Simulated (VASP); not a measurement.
Write the native input for VASP 6.6.1 that does the following.

| Quantity | Value |
| --- | --- |
| Task | single point |
| Functional | PBE |
| Potentials or basis | VASP PAW PBE potentials, release 64 (Mo_sv, S, Zn) |
| Cutoff | 400 eV |
| k mesh | 1 × 1 × 1 |
| Occupations | fermi-dirac, width 0.01 eV |
| Spin | no spin polarisation |
| Dipole correction | no |
| Further INCAR settings | LREAL = Auto; ALGO = Normal; EDIFF = 1e-06; NBANDS = 871 |

The structure of ZnMo59S119 (a cell with a defect) lies in POSCAR:

```
ZnMo59S119
1.0
   15.6116446600      0.0000001400      0.0000000000
   -0.0000001500     16.2240970400      0.0000000000
    0.0000000000      0.0000000000     12.0827026900
Mo S Zn
59 119 1
Direct
   -0.0008612780      0.2228086402      0.2495642802
    0.0999425776      0.0558572217      0.2497454483
   -0.0003025295      0.1113263805      0.7504518842
    0.0996279428      0.2779709697      0.7506164169
    0.0008919037      0.5559640686      0.2495124706
    0.0987825493      0.3894002218      0.2492967076
   -0.0004244225      0.4447022218      0.7508693405
    0.0998175481      0.6111135776      0.7507687007
    0.0007734056      0.8894487603      0.2502220801
    0.1008669581      0.7224752759      0.2500628442
   -0.0002319348      0.7778653548      0.7506155893
    0.0998033311      0.9445624584      0.7503914673
    0.1992570354      0.2222688242      0.2496451396
    0.2995110451      0.0548322631      0.2496444775
    0.1996661521      0.1111968184      0.7504690161
    0.2996143676      0.2778966341      0.7506992626
    0.2008307358      0.5560194167      0.2489861811
    0.2985688030      0.3888597894      0.2499719705
    0.1997619812      0.4445764812      0.7508569260
    0.2999782018      0.6112076952      0.7507338575
    0.2004468588      0.8886824294      0.2500136830
    0.3019220083      0.7211018850      0.2508042346
    0.1998742083      0.7777591530      0.7504127373
    0.2997945600      0.9443826624      0.7505488824
    0.3988214034      0.2209693356      0.2507484524
    0.4992060848      0.0549337771      0.2500025100
    0.3995652702      0.1111953990      0.7506154238
    0.4996104005      0.2779060011      0.7508848171
    0.3988437617      0.5548667468      0.2553304570
    0.4958114424      0.3854650225      0.2540290926
    0.3998104109      0.4445571255      0.7508814239
    0.5000076072      0.6111273192      0.7510453772
    0.3999196926      0.8878875606      0.2493729323
    0.4998317780      0.7229350824      0.2557613209
    0.3998899701      0.7776699630      0.7507365060
    0.4997357621      0.9445184464      0.7508368146
    0.5987426204      0.2206095604      0.2508325395
    0.6995581981      0.0552152702      0.2499502038
    0.5995882061      0.1114148240      0.7507814462
    0.6995703066      0.2781414516      0.7509545035
    0.6965728656      0.3854174372      0.2524018904
    0.5995535557      0.4445213745      0.7513026045
    0.6998056470      0.6114713119      0.7513410892
    0.5995015475      0.8890695045      0.2503383620
    0.7014684454      0.7268079618      0.2539450882
    0.5998499403      0.7778638703      0.7509355508
    0.6997250053      0.9447590127      0.7507974195
    0.7997679492      0.2218319996      0.2498131484
    0.9001986219      0.0558640565      0.2498752206
    0.7997029326      0.1115523954      0.7506677300
    0.8994870398      0.2780957155      0.7507575277
    0.8020035913      0.5599413555      0.2523582743
    0.8979636908      0.3900332856      0.2501365860
    0.7993289841      0.4448551356      0.7510847724
    0.8996278353      0.6112900983      0.7509989472
    0.8009162651      0.8900712842      0.2509515526
    0.9014911251      0.7238015062      0.2508781419
    0.7998049141      0.7780493951      0.7508876311
    0.8997180276      0.9447613532      0.7505313366
   -0.0004517120      0.2225594430      0.6204882461
    0.0997030769      0.0557184159      0.6202325914
   -0.0000231867      0.1117907515      0.3798585563
    0.0991000036      0.2782924051      0.3794778468
   -0.0003853512      0.2223887093      0.8806108429
    0.0996864227      0.0556639290      0.8805411565
   -0.0001534101      0.1115765023      0.1196202569
    0.0991675813      0.2781157543      0.1194787323
   -0.0003802877      0.5557520383      0.6206854702
    0.0996757287      0.3891888079      0.6206426817
   -0.0010809837      0.4448013336      0.3798435762
    0.1010204322      0.6111198029      0.3796409725
   -0.0002592242      0.5557814390      0.8810302027
    0.0996866821      0.3890510498      0.8807993768
   -0.0016866854      0.4448274676      0.1193964659
    0.1009264639      0.6115520612      0.1194323023
   -0.0002977820      0.8890200154      0.6204480233
    0.0997721343      0.7221799745      0.6204882461
    0.0017112301      0.7787487321      0.3808411179
    0.1006615367      0.9448832159      0.3801709036
   -0.0002115643      0.8891297904      0.8805154172
    0.0999008203      0.7223673501      0.8806572729
    0.0010916285      0.7785811419      0.1198737598
    0.1005177978      0.9445652937      0.1198331232
    0.1996310511      0.2224155812      0.6204354433
    0.2996962915      0.0555396060      0.6203715503
    0.1997533946      0.1111589734      0.3798170093
    0.2984721433      0.2777216474      0.3804373175
    0.1995944759      0.2223000740      0.8806812741
    0.2995996329      0.0555343669      0.8806499070
    0.1997782479      0.1111049797      0.1195188723
    0.2995491598      0.2777863660      0.1199201898
    0.1999302541      0.5556177302      0.6206508753
    0.2997327418      0.3890892629      0.6206879531
    0.1986993129      0.4445656947      0.3794183402
    0.3004267131      0.6094558565      0.3821324681
    0.1999877112      0.5557395243      0.8809665580
    0.2997069278      0.3889886718      0.8810522176
    0.1993114201      0.4446606153      0.1195068717
    0.3040686100      0.6109162768      0.1204641079
    0.1998496123      0.8889096839      0.6202729797
    0.3000815872      0.7221407101      0.6203068297
    0.2010132939      0.7774928208      0.3800493249
    0.3002342959      0.9438760703      0.3800049639
    0.1997541708      0.8888685723      0.8805845243
    0.2999028104      0.7222574501      0.8809005132
    0.2016763246      0.7770844159      0.1206486692
    0.3001835645      0.9435941440      0.1193473875
    0.3995812209      0.2223686739      0.6205945965
    0.4996626030      0.0556308267      0.6206393712
    0.3989572625      0.1098905498      0.3804260618
    0.4981560374      0.2743915991      0.3825227781
    0.3994782209      0.2222540296      0.8808306612
    0.4995508915      0.0556986887      0.8807924248
    0.3992757427      0.1105923454      0.1197781686
    0.4981574466      0.2766653774      0.1211246389
    0.4001976230      0.5557165938      0.6204935429
    0.4997182058      0.3890110442      0.6207670744
    0.3978450831      0.4428269830      0.3825318820
    0.3999968113      0.5557341602      0.8811883627
    0.4994839575      0.3889142745      0.8813036514
    0.4006431868      0.4467659387      0.1222025434
    0.5096196630      0.6053922696      0.3631040267
    0.3999306460      0.8887931272      0.6205892996
    0.4999922352      0.7219999302      0.6205108404
    0.4014600161      0.7779858511      0.3822960076
    0.4994894716      0.9442161183      0.3800363311
    0.3997441185      0.8887726638      0.8808861124
    0.4998334434      0.7221352844      0.8812555662
    0.4021739063      0.7743951428      0.1207892834
    0.4997176986      0.9439873228      0.1197206484
    0.5997046588      0.2225982689      0.6206724764
    0.6996503089      0.0558861858      0.6206737178
    0.5992591569      0.1096235379      0.3806437283
    0.6996738191      0.2747822508      0.3809154390
    0.5996493154      0.2225002666      0.8811154485
    0.6997273667      0.0558938288      0.8807983837
    0.5991909386      0.1102767637      0.1197560709
    0.6984506936      0.2766818327      0.1207496400
    0.5999151459      0.5556711041      0.6210865394
    0.6993980645      0.3891407877      0.6207099680
    0.5986107978      0.4363810139      0.3863398877
    0.7072816691      0.6159836739      0.3863961665
    0.5996414399      0.5558034998      0.8818158713
    0.6994735850      0.3890506748      0.8815823143
    0.5947531646      0.4417010635      0.1216995103
    0.7007123420      0.6167077205      0.1214852370
    0.5997439307      0.8889956637      0.6207842064
    0.6998417109      0.7224006904      0.6208136700
    0.6006986017      0.7794157595      0.3827581559
    0.6995427054      0.9448227451      0.3806675640
    0.5997585352      0.8890688881      0.8810828399
    0.6998362022      0.7226627080      0.8813303839
    0.5981282126      0.7751275701      0.1223847874
    0.6998181409      0.9439928684      0.1202005907
    0.7995040436      0.2226946054      0.6205362486
    0.8996134177      0.0559056613      0.6203717986
    0.7998870259      0.1108119536      0.3799034966
    0.8991987294      0.2785709345      0.3799711967
    0.7995907097      0.2225495126      0.8810249886
    0.8997390931      0.0558647345      0.8806518933
    0.7996987690      0.1108068994      0.1198769048
    0.8988612249      0.2789050671      0.1196930055
    0.7996057658      0.5559975305      0.6207640950
    0.8992546502      0.3894015709      0.6208242636
    0.7972854454      0.4459176292      0.3796660497
    0.9032217552      0.6126540571      0.3808167029
    0.7997064598      0.5559584528      0.8815910871
    0.8993406758      0.3892667714      0.8809870004
    0.7955977309      0.4467983562      0.1236504810
    0.9008329614      0.6128506165      0.1206287233
    0.7996203735      0.8891904340      0.6206311777
    0.8996424409      0.7222315575      0.6206591515
    0.8025940501      0.7805081452      0.3825871677
    0.9010168658      0.9454345494      0.3806936344
    0.7997863393      0.8893197478      0.8808357098
    0.8997996953      0.7224353901      0.8810670322
    0.8006087372      0.7795392161      0.1213562096
    0.9004886703      0.9448042524      0.1200147051
    0.6133925215      0.5485100892      0.2493925471
```

One way to write it, as run:

INCAR

```
PREC = Accurate
ENCUT = 400
EDIFF = 1E-6
ISMEAR = -1
SIGMA = 0.01
LREAL = Auto
LASPH = T
NELM = 120
ALGO = Normal
ISIF = 2
LWAVE = F
LCHARG = F
GGA = PE
NBANDS = 871
GGA_COMPAT = F
LUSENCCL = F
```

KPOINTS

```
regular mesh
0
Gamma
  1 1 1
```

Potentials or basis: VASP PAW PBE potentials, release 64 (Mo_sv, S, Zn).

Launch:

```bash
$ cat potpaw_PBE.64/Mo_sv/POTCAR potpaw_PBE.64/S/POTCAR potpaw_PBE.64/Zn/POTCAR > POTCAR
$ mpirun -np 1 vasp_gam > vasp.out
```

It gave:

* Pressure: 6.1 GPa
* Largest force: 0.026 eV/Å

Caveat: the k points lie up to 0.52 Å⁻¹ apart.

Run time: 4.6 min on 1 × NVIDIA H100 80GB with 1 thread of AMD EPYC 7R13 Processor (Zen 3), on a shared host, peak memory 2.5 GiB.
